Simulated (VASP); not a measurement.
# Si5Ge (F-43m) in VASP: single point with PBE

Aim: the single point of Si5Ge with PBE.

Everything below comes from runs of VASP 6.6.1. Logs are shortened: lines on timing, memory, paths and dates and some standing lists are left out, and cuts for length are marked.

## (1) The cell of the first run

It takes space group F-43m (No. 216, cubic). The conventional cell has a = 7.234 Å, b = 7.234 Å, c = 7.234 Å, α = 90.00°, β = 90.00°, γ = 90.00°. Si (site symmetry -43m) has 12 Si at 3.00 Å and 4 Ge at 3.13 Å within 3.9 Å. Si (site symmetry 3m) has 9 Si at 2.56 to 3.00 Å and 3 Ge at 3.00 Å within 3.4 Å. Within 3.9 Å of Ge (site symmetry -43m) lie 16 Si at 3.00 to 3.13 Å.

The cell was generated, and may not be a known phase.

## (2) Single point, PBE

The input, INCAR:

```
SYSTEM = Si5Ge
ALGO = Normal
EDIFF = 1E-6
ENCUT = 500
GGA = PE
GGA_COMPAT = .FALSE.
ISIF = 2
ISMEAR = 0
LASPH = .TRUE.
LCHARG = .TRUE.
LELF = .TRUE.
LREAL = .FALSE.
LVHAR = .TRUE.
LWAVE = .FALSE.
NBANDS = 26
NELM = 120
PREC = Accurate
SIGMA = 0.2
```

The input, KPOINTS:

```
k-points
0
G
  4 4 4
  0 0 0
```

The input, POSCAR:

```
Si5Ge
1.0
    0.0000000000      3.6168702008      3.6168702008
    3.6168702008      0.0000000000      3.6168702008
    3.6168702008      3.6168702008      0.0000000000
Si Ge
5 1
Direct
    0.7500000000      0.7500000000      0.7500000000
    0.3750234681      0.3750234681      0.8749295957
    0.3750234681      0.8749295957      0.3750234681
    0.8749295957      0.3750234681      0.3750234681
    0.3750234681      0.3750234681      0.3750234681
    0.0000000000      0.0000000000      0.0000000000
```

Potentials or basis: VASP PAW PBE potentials, release 64 (Si, Ge_d).

On the command line:

```
$ cat potpaw_PBE.64/Si/POTCAR potpaw_PBE.64/Ge_d/POTCAR > POTCAR
$ mpirun -np 1 vasp_std > vasp.out
```

OUTCAR:

```text
SYSTEM = Si5Ge
   EDIFF = 1E-6
   ENCUT = 500
   GGA = PE
   ISIF = 2
   ISMEAR = 0
   LASPH = .TRUE.
   LREAL = .FALSE.
   NELM = 120
   PREC = Accurate

 ion  position               nearest neighbor table
   1  0.750  0.750  0.750-   2 3.00   3 3.00   2 3.00   4 3.00   3 3.00   4 3.00   5 3.00   5 3.00
                             5 3.00   2 3.00   3 3.00   4 3.00
   2  0.375  0.375  0.875-   3 2.56   4 2.56   5 2.56   5 2.56   3 2.56   4 2.56   1 3.00   1 3.00
                             1 3.00   6 3.00   6 3.00   6 3.00
   3  0.375  0.875  0.375-   2 2.56   4 2.56   5 2.56   2 2.56   5 2.56   4 2.56   1 3.00   1 3.00
                             1 3.00   6 3.00   6 3.00   6 3.00
   4  0.875  0.375  0.375-   2 2.56   3 2.56   5 2.56   5 2.56   2 2.56   3 2.56   1 3.00   1 3.00
                             1 3.00   6 3.00   6 3.00   6 3.00
   5  0.375  0.375  0.375-   2 2.56   3 2.56   4 2.56   2 2.56   3 2.56   4 2.56   1 3.00   1 3.00
                             1 3.00   6 3.00   6 3.00   6 3.00
   6  0.000  0.000  0.000-   3 3.00   4 3.00   2 3.00   5 3.00   5 3.00   5 3.00   2 3.00   4 3.00
                             4 3.00   2 3.00   3 3.00   3 3.00

  LATTYP: Found a face centered cubic cell.
 ALAT       =     7.2337404016

  Lattice vectors:

 A1 = (   0.0000000000,   3.6168702008,   3.6168702008)
 A2 = (   3.6168702008,   0.0000000000,   3.6168702008)
 A3 = (   3.6168702008,   3.6168702008,   0.0000000000)

Analysis of symmetry for initial positions (statically):
=====================================================================
 Subroutine PRICEL returns:
 Original cell was already a primitive cell.

 Routine SETGRP: Setting up the symmetry group for a
 face centered cubic supercell.

 Subroutine GETGRP returns: Found 24 space group operations
 (whereof 24 operations were pure point group operations)
 out of a pool of 48 trial point group operations.

The static configuration has the point symmetry T_d .

Analysis of symmetry for dynamics (positions and initial velocities):
=====================================================================
 Subroutine PRICEL returns:
 Original cell was already a primitive cell.

 Routine SETGRP: Setting up the symmetry group for a
 face centered cubic supercell.

 Subroutine GETGRP returns: Found 24 space group operations
 (whereof 24 operations were pure point group operations)
 out of a pool of 48 trial point group operations.

The dynamic configuration has the point symmetry T_d .

[... 91 lines left out ...]
   EDIFFG = 0.1E-04   stopping-criterion for IOM
   NSW    =      0    number of steps for IOM
   IBRION =     -1    ionic relax: 0-MD 1-quasi-New 2-CG
   NFREE  =      0    steps in history (QN), initial steepest desc. (CG)
   ISIF   =      2    stress and relaxation
   ISYM   =      2    0-nonsym 1-usesym 2-fastsym
   POTIM  = 0.5000    time-step for ionic-motion
   TEBEG  =    0.0;   TEEND  =   0.0 temperature during run
   PSTRESS=    0.0 pullay stress
   NELECT =      34.0000    total number of electrons
   NUPDOWN=      -1.0000    fix difference up-down
   EMIN   =  10.00;   EMAX   =-10.00  energy-range for DOS
   EFERMI =   0.00;   METHOD = LEGACY
   ISMEAR =     0;   SIGMA  =   0.20  broadening in eV -4-tet -1-fermi 0-gaus
   EFERMI_NEDOS =   21; number of points for ismear=-14 and -15
   IALGO  =     38    algorithm
   IMIX   =      4    mixing-type and parameters
     AMIX     =   0.40;   BMIX     =  1.00
     AMIX_MAG =   1.60;   BMIX_MAG =  1.00
  volume/ion in A,a.u.               =      15.77       106.43
  Fermi-wavevector in a.u.,A,eV,Ry     =   1.163835  2.199330 18.429265  1.354513
  Thomas-Fermi vector in A             =   2.300380
   LORBIT       =      0    0 simple, 1 ext, 2 COOP (PROOUT), +10 PAW based schemes
   GGA     = PE    functional components
   LHFCALC =     F    Hartree Fock is set to
   AEXX    =    0.0000 exact exchange contribution
   IVDW    =     0    specifies the selected vdW correction
   LEPSILON=     F    determine dielectric tensor
   LRPA    =     F    only Hartree local field effects (RPA)
 non-spin polarized calculation
 Gauss-broadening in eV      SIGMA  =   0.20
  energy-cutoff  :      500.00
  volume of cell :       94.63
 maximum number of plane-waves:      2421
 NGX is ok and might be reduce to    40
   NGX = 19   NGY = 19   NGZ = 19

 number of electron      33.9999999 magnetization

 Free energy of the ion-electron system (eV)
  ---------------------------------------------------
  ext. energy  EPLUGINS =         0.00000000
  ---------------------------------------------------
  free energy    TOTEN  =       -27.97567690 eV

  energy without entropy =      -27.91110680  energy(sigma->0) =      -27.94339185

 E-fermi :   8.9648     XC(G=0): -11.0478

 val. band max:        8.8968215486   @ k =   0.5000   0.2500   0.0000
 cond. band min:       9.0299148482   @ k =  -0.2500   0.5000   0.2500
 fundamental gap:      0.1330932996
 Fermi energy:         8.9648320748

 k-point     1 :       0.0000    0.0000    0.0000
  band No.  band energies     occupation
      1     -15.8987      2.00000
      2     -15.8987      2.00000
      3     -15.8980      2.00000
      4     -15.8980      2.00000
      5     -15.8980      2.00000
      6      -5.0080      2.00000
[... 221 lines left out ...]
     25      13.7029      0.00000
     26      14.0726      0.00000

------------------------ aborting loop because EDIFF is reached ----------------------------------------

  FORCE on cell =-STRESS in cart. coord.  units (eV):
  Direction    XX          YY          ZZ          XY          YZ          ZX
  --------------------------------------------------------------------------------------
  -------------------------------------------------------------------------------------
  Total        0.1686857      0.1686857      0.1686857      0.0000000      0.0000000     -0.0000000
  in kB        2.8560117      2.8560117      2.8560117      0.0000000      0.0000000     -0.0000000
  external PRESSURE =       2.8560117 kB  Pullay stress =       0.0000000 kB

 VOLUME and BASIS-vectors are now :
 -----------------------------------------------------------------------------
  energy-cutoff  :      500.00
  volume of cell :       94.63
      direct lattice vectors                 reciprocal lattice vectors
     0.000000000  3.616870201  3.616870201    -0.138241068  0.138241068  0.138241068
     3.616870201  0.000000000  3.616870201     0.138241068 -0.138241068  0.138241068
     3.616870201  3.616870201  0.000000000     0.138241068  0.138241068 -0.138241068

 POSITION                                       TOTAL-FORCE (eV/Angst)
 -----------------------------------------------------------------------------------
      5.42531      5.42531      5.42531         0.000000      0.000000      0.000000
      4.52092      4.52092      2.71282        -0.006743     -0.006743      0.006743
      4.52092      2.71282      4.52092        -0.006743      0.006743     -0.006743
      2.71282      4.52092      4.52092         0.006743     -0.006743     -0.006743
      2.71282      2.71282      2.71282         0.006743      0.006743      0.006743
      0.00000      0.00000      0.00000         0.000000      0.000000      0.000000
 -----------------------------------------------------------------------------------
    total drift:                                0.000000      0.000000      0.000001

  FREE ENERGIE OF THE ION-ELECTRON SYSTEM (eV)
  ---------------------------------------------------
  free  energy   TOTEN  =       -27.9756769009 eV

  energy  without entropy=      -27.9111067992  energy(sigma->0) =      -27.94339185
```

stdout:

```text
POSCAR found type information on POSCAR SiGe
 POSCAR found :  2 types and       6 ions
 scaLAPACK will be used
 LDA part: xc-table for (Slater+PW92), standard interpolation
 POSCAR, INCAR and KPOINTS ok, starting setup
 FFT: planning ... GRIDC
 FFT: planning ... GRID_SOFT
 FFT: planning ... GRID
 WAVECAR not read
 entering main loop
```

Wall time 29 s (1 thread of Intel Xeon 8259CL, shared host); peak memory 0.23 GiB.

Results:

```yaml
Free_energy: -27.9757 eV
Pressure: 0.3 GPa
Largest_force: 0.012 eV/Å
Band_gap_on_the_k_mesh: zero (bands 17 and 18 overlap by 2.35 eV)
```

Forces on the atoms (eV/Å):
```
Si   0.000  0.000  0.000
Si  -0.007 -0.007  0.007
Si  -0.007  0.007 -0.007
Si   0.007 -0.007 -0.007
Si   0.007  0.007  0.007
Ge   0.000  0.000  0.000
```

Caveat: the k points lie up to 0.38 Å⁻¹ apart, too coarse for converged energies and pressures of a metal.

The gap in the log of VASP goes by the Fermi energy; the results here count the filled bands.